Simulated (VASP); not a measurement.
## AlAs: single point with HSE06

The system is AlAs.

```
Al As
1.0
     4.00698    0.00000    0.00000
    -2.00349    3.47015    0.00000
     0.00000    0.00000    6.58414
Al As
2 2
Direct
  0.33333 0.66667 0.00026
  0.66667 0.33333 0.50026
  0.33333 0.66667 0.37474
  0.66667 0.33333 0.87474
```

```yaml
Program: VASP 6.6.1
Task: single point
Functional: HSE06
Potentials_or_basis: VASP PAW PBE potentials, release 64 (Al, As)
Cutoff: 520 eV
k_mesh: 6 × 6 × 4
Occupations: gaussian, width 0.01 eV
Spin: no spin polarisation
```

```json
{
 "Pressure": "-0.1 GPa",
 "Largest force": "0.009 eV/Å",
 "Band gap on the k mesh": "2.41 eV (least direct gap 2.51 eV)"
}
```

Forces on the atoms (eV/Å):
```
Al   0.000  0.000 -0.009
Al   0.000  0.000 -0.009
As   0.000  0.000  0.009
As   0.000  0.000  0.009
```

Levels at points of the mesh, in eV from the valence-band top:
```csv
k point,band 6,band 7,band 8,band 9,band 10,band 11
"(0.00, 0.00, 0.00)",-0.14,0.00,0.00,2.51,2.86,4.79
"(0.50, 0.00, 0.00)",-2.45,-2.20,-1.00,2.41,3.81,4.55
"(0.00, 0.00, 0.50)",-0.59,-0.59,-0.59,3.34,3.34,5.41
"(0.50, 0.00, 0.50)",-1.89,-1.85,-1.85,2.63,2.63,3.86
```

Wall time 26 min on 1 thread of Intel(R) Xeon(R) 6975P-C (Granite Rapids), with other jobs on the host, peak memory 0.35 GiB.

Caveat: the PAW data sets were made with another functional, which shifts forces and pressure a little. A k mesh can miss the band edges.
